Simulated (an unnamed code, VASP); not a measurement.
# One calculation of Sn3PbS4, two programs

File INCAR:

```
SYSTEM = Sn3PbS4
PREC = Accurate
ENCUT = 520
EDIFF = 1E-6
ISMEAR = 0
SIGMA = 0.1
LREAL = .FALSE.
LASPH = .TRUE.
NELM = 100
ALGO = Normal
ISIF = 2
LWAVE = .FALSE.
LCHARG = .TRUE.
GGA = PE
LELF = .TRUE.
LVHAR = .TRUE.
NBANDS = 50
```

File KPOINTS:

```
regular mesh
0
G
  4 4 4
  0 0 0
```

The input POSCAR:

```
Sn3PbS4
1.0
    4.2005777100     -5.9405139700      0.0000000000
    4.2005777100      5.9405139700      0.0000000000
    0.0000000000      0.0000000000      4.2005777100
Sn Pb S
3 1 4
Direct
    0.0000000000      0.0000000000      0.0000000000
    0.0000000000      0.5000000000      0.5000000000
    0.5000000000      0.0000000000      0.5000000000
    0.5000000000      0.5000000000      0.0000000000
    0.2500000000      0.7500000000      0.0000000000
    0.7500000000      0.2500000000      0.0000000000
    0.2500000000      0.2500000000      0.5000000000
    0.7500000000      0.7500000000      0.5000000000
```

Input for the unnamed code:

```yaml
crystal:
  lattice:
    - [4.20057771, -5.94051397, 0.0]
    - [4.20057771, 5.94051397, 0.0]
    - [0.0, 0.0, 4.20057771]
  atoms:
    - { symbol: Sn, position: [0.0, 0.0, 0.0] }
    - { symbol: Sn, position: [0.0, 0.5, 0.5] }
    - { symbol: Sn, position: [0.5, 0.0, 0.5] }
    - { symbol: Pb, position: [0.5, 0.5, 0.0] }
    - { symbol: S, position: [0.25, 0.75, 0.0] }
    - { symbol: S, position: [0.75, 0.25, 0.0] }
    - { symbol: S, position: [0.25, 0.25, 0.5] }
    - { symbol: S, position: [0.75, 0.75, 0.5] }
basis:
  ecutwfc: 420
kpoints:
  mp_grid: { grid: [4, 4, 4] }
hamiltonian:
  xc: pbe
scf:
  occupations: { method: gaussian, width: 0.1 }
  lower_state_search: "off"
output:
  forces: true
  stress: true
  eigenvalues: true
```

Alike in both runs: task single point; functional PBE; k mesh 4 × 4 × 4; occupations gaussian, width 0.1 eV; no spin polarisation.

|  | VASP | unnamed code |
| --- | --- | --- |
| version | VASP 6.6.1 | unnamed code |
| potentials or method | VASP PAW PBE potentials, release 64 (Sn_d, Pb_d, S) | scalar-relativistic, plane waves, PAW |
| plane-wave cutoff (eV) | 520 | 420 |
| valence electrons in the cell | 80 | 80 |

VASP gave:

| Item | Value |
| --- | --- |
| gap on the k mesh at the Fermi level (eV) | none |
| pressure (GPa) | -1.5 |
| traceless stress, the component that is largest in VASP (GPa) | 0.05 |
| rms of the force components (eV/Å) | 0.093 |

Question: Which values does the unnamed code return?

Answer: gap on the k mesh at the Fermi level (eV): none; pressure (GPa): -1.4; traceless stress, the component that is largest in VASP (GPa): 0.05; rms of the force components (eV/Å): 0.093.

Atom by atom the forces differ by 0.000 eV/Å (rms over components). A gap of «none» marks a metal or a gap that the smearing closes.

The k mesh is coarse, so the values compare programs but aren't converged. Neither program's run includes spin-orbit coupling.

Run times:

- unnamed code: 11 s of wall time on 1 thread of an Intel Xeon Platinum 8259CL (Skylake/Cascade Lake), started by `dft run input.yaml --threads 1 --pin off --max-ram 2560MiB --backend cpu --events-out ev --progress --plain --runs-dir out`.

Each time is that of a single run on a shared host, so it is rough. A run may also have computed things that aren't shown. The unnamed code was a development build. These times show the scale of the cost.
